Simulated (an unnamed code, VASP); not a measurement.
**AlAs in VASP and in the unnamed code**

POSCAR

```
AlAs
1.0
    0.0000000000      2.8304000000      2.8304000000
    2.8304000000      0.0000000000      2.8304000000
    2.8304000000      2.8304000000      0.0000000000
As Al
1 1
Direct
    0.7500000000      0.7500000000      0.7500000000
    0.0000000000      0.0000000000      0.0000000000
```

File INCAR.step1:

```
PREC     = Accurate       # precision mode
ENCUT    = 440            # plane-wave cutoff, eV
EDIFF    = 1E-5           # SCF threshold, eV
ISMEAR   = -1             # smearing method
SIGMA    = 0.05           # smearing width, eV
LREAL    = False          # projectors in reciprocal space
LASPH    = True           # aspherical terms in the spheres
NELM     = 120            # most SCF steps
ALGO     = Normal         # electronic algorithm
ISIF     = 2              # what is computed and relaxed
LWAVE    = True           # write WAVECAR
GGA      = PE             # functional
NBANDS   = 11             # bands
GGA_COMPAT= False
```

INCAR.step2

```
PREC     = Accurate       # precision mode
ENCUT    = 440            # plane-wave cutoff, eV
EDIFF    = 1E-6           # SCF threshold, eV
ISMEAR   = -1             # smearing method
SIGMA    = 0.05           # smearing width, eV
LREAL    = False          # projectors in reciprocal space
LASPH    = True           # aspherical terms in the spheres
NELM     = 120            # most SCF steps
ALGO     = Normal         # electronic algorithm
ISIF     = 2              # what is computed and relaxed
LWAVE    = False          # write WAVECAR
LCHARG   = True           # write CHGCAR
METAGGA  = R2SCAN         # meta-GGA
LHFCALC  = True           # exact exchange
AEXX     = 0.5            # exact-exchange fraction
LMIXTAU  = True         
PRECFOCK = Normal       
LELF     = True           # ELF
LVHAR    = True         
ISTART   = 1            
NBANDS   = 11             # bands
GGA_COMPAT= False
```

KPOINTS

```
Automatic mesh
0
Gamma
  4 4 4
```

File input.yaml:

```yaml
crystal:
  lattice:
    - [0.0, 2.8304, 2.8304]
    - [2.8304, 0.0, 2.8304]
    - [2.8304, 2.8304, 0.0]
  atoms:
    - { symbol: As, position: [0.75, 0.75, 0.75] }
    - { symbol: Al, position: [0.0, 0.0, 0.0] }
hamiltonian:
  xc: r2scan50
  pseudopotentials: { kind: paw }
kpoints:
  mp_grid: { grid: [4, 4, 4] }
  band_path:
    path:
      - [[0.0, 0.0, 0.0], [0.5, 0.0, 0.5], [0.5, 0.25, 0.75], [0.375, 0.375, 0.75], [0.0, 0.0, 0.0], [0.5, 0.5, 0.5], [0.625, 0.25, 0.625], [0.5, 0.25, 0.75], [0.5, 0.5, 0.5], [0.375, 0.375, 0.75]]
      - [[0.625, 0.25, 0.625], [0.5, 0.0, 0.5]]
    npoints: 4
scf:
  occupations: { method: fermi_dirac, width: 0.05 }
  n_extra_bands: 6
output:
  forces: true
  stress: true
  eigenvalues: true
  fatbands: false
```

Alike in both runs: functional r2SCAN50; k mesh 4 × 4 × 4; occupations fermi-dirac, width 0.05 eV; no spin polarisation.

|  | VASP | unnamed code |
| --- | --- | --- |
| version | VASP 6.6.1 | unnamed code |
| potentials or method | VASP PAW PBE potentials, release 64 (As, Al) | unnamed-code PAW |
| plane-wave cutoff (eV) | 440 | 500 |
| valence electrons in the cell | 8 | 18 |
| task | single point | band structure |

|  | VASP | unnamed code | unnamed code less VASP |
| --- | --- | --- | --- |
| gap on the k mesh at the Fermi level (eV) | 4.31 | 4.20 | -0.111 |
| least direct gap on the mesh (eV) | 5.34 | 5.37 | +0.021 |
| pressure (GPa) | -1.8 | -0.9 | +0.90 |

VASP's potentials were made for PBE, not for r2SCAN50. VASP's potentials hold 8 valence electrons a cell and the unnamed code's 18, so a difference there can come from the potentials and not from the codes.

The k mesh is coarse, so the values compare programs but aren't converged.

Cost of the runs:

|  | VASP | unnamed code |
| --- | --- | --- |
| wall time | not given | 149 s |
| run on | 1 core | 2 threads |
| processor | Intel Xeon Platinum 8375C (Ice Lake) | Intel Xeon at 2.7 GHz |
| launch command | `mpirun -np 1 vasp_std > vasp.out` | `dft run input.yaml --threads 2 --pin off --max-ram 5632MiB --backend cpu --events-out ev --progress --plain --runs-dir out` |

Each run was timed once on a shared host, so it is rough. A run may also have computed things that aren't shown. The unnamed code was a development build.
